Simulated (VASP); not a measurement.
A run of VASP 6.6.1 is set up as follows.

INCAR

```
SYSTEM = Na
ALGO     = Normal         ! electronic algorithm
EDIFF    = 1E-6           ! SCF threshold, eV
ENCUT    = 500            ! plane-wave cutoff, eV
GGA_COMPAT= .FALSE.      
ISIF     = 2              ! what is computed and relaxed
ISMEAR   = 0              ! smearing method
LASPH    = .TRUE.         ! aspherical terms in the spheres
LCHARG   = .FALSE.        ! write CHGCAR
LREAL    = .FALSE.        ! projectors in reciprocal space
LWAVE    = .FALSE.        ! write WAVECAR
NBANDS   = 10             ! bands
NELM     = 120            ! most SCF steps
PREC     = Accurate       ! precision mode
SIGMA    = 0.1            ! smearing width, eV
```

File KPOINTS:

```
k-points
0
G
  14 14 14
  0 0 0
```

File POSCAR:

```
Na
1.0
   -2.0253084759      2.0253084759      2.0253084759
    2.0253084759     -2.0253084759      2.0253084759
    2.0253084759      2.0253084759     -2.0253084759
Na
1
Direct
    0.0000000000      0.0000000000      0.0000000000
```

Potentials or basis: VASP PAW LDA potentials, release 64 (Na_pv).

The run is started by

```bash
$ cat potpaw_LDA.64/Na_pv/POTCAR > POTCAR
$ mpirun -np 1 vasp_std > vasp.out
```

Task: Predict the band gap on the k mesh.

Result: Zero (an odd number of electrons rules out a gap without spin polarisation).

Task: Predict the pressure.

Result: 0.0 GPa.

The LDA single point behind this needed 20 s on one MPI rank of Intel Xeon 8481C. The host was shared, so the time is rough.
